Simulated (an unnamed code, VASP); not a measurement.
Hf3TiN4 in VASP and in the unnamed code

```
CELL_PARAMETERS angstrom
4.49046 0.00000 0.00000
0.00000 4.49046 0.00000
0.00000 0.00000 4.49046
ATOMIC_POSITIONS crystal
Hf 0.50000 0.00000 0.00000
Hf 0.00000 0.00000 0.50000
Hf 0.00000 0.50000 0.00000
Ti 0.50000 0.50000 0.50000
N 0.00000 0.50000 0.50000
N 0.50000 0.50000 0.00000
N 0.00000 0.00000 0.00000
N 0.50000 0.00000 0.50000
```

Alike in both runs: functional PBE; k mesh 8 × 8 × 8; occupations gaussian, width 0.1 eV; no spin polarisation.

The unnamed code relaxed the structure, and its values are those at the end. VASP's run is a single point on that final structure, the one shown.

```csv
,VASP,unnamed code
version,VASP 6.6.1,unnamed code
potentials or method,"VASP PAW PBE potentials, release 64 (Hf_pv, Ti_sv, N)","scalar-relativistic, plane waves, PAW"
plane-wave cutoff (eV),520,420
valence electrons in the cell,62,110
```

The unnamed code gave:

| Item | Value |
| --- | --- |
| gap on the k mesh at the Fermi level (eV) | none |
| pressure (GPa) | 0.0 |

Question: What did VASP give for the same quantities?

Answer: gap on the k mesh at the Fermi level (eV): none; pressure (GPa): -1.8.

A gap of «none» marks a metal or a gap that the smearing closes. With one functional, cell and mesh, what is left measures potentials, basis and numerics. VASP's potentials hold 62 valence electrons a cell and the unnamed code's 110, so a difference there can come from the potentials and not from the codes.

Spin-orbit coupling is off throughout.

Run times:

|  | VASP | unnamed code |
| --- | --- | --- |
| wall time | not given | 9.9 s |
| run on | 1 core | 4 threads |
| processor | Intel Xeon Platinum 8124M (Skylake/Cascade Lake) | Arm Neoverse V1 |
| launch command | `mpirun -np 1 vasp_std > vasp.out` | `dft run input.yaml --threads 4 --pin off --max-ram 8192MiB --backend cpu --events-out ev --progress --plain --runs-dir out` |

Each run was timed once on a host shared with other jobs, which can slow it. The unnamed code's time covers its whole relaxation, of 2 steps. The unnamed code was a development build.
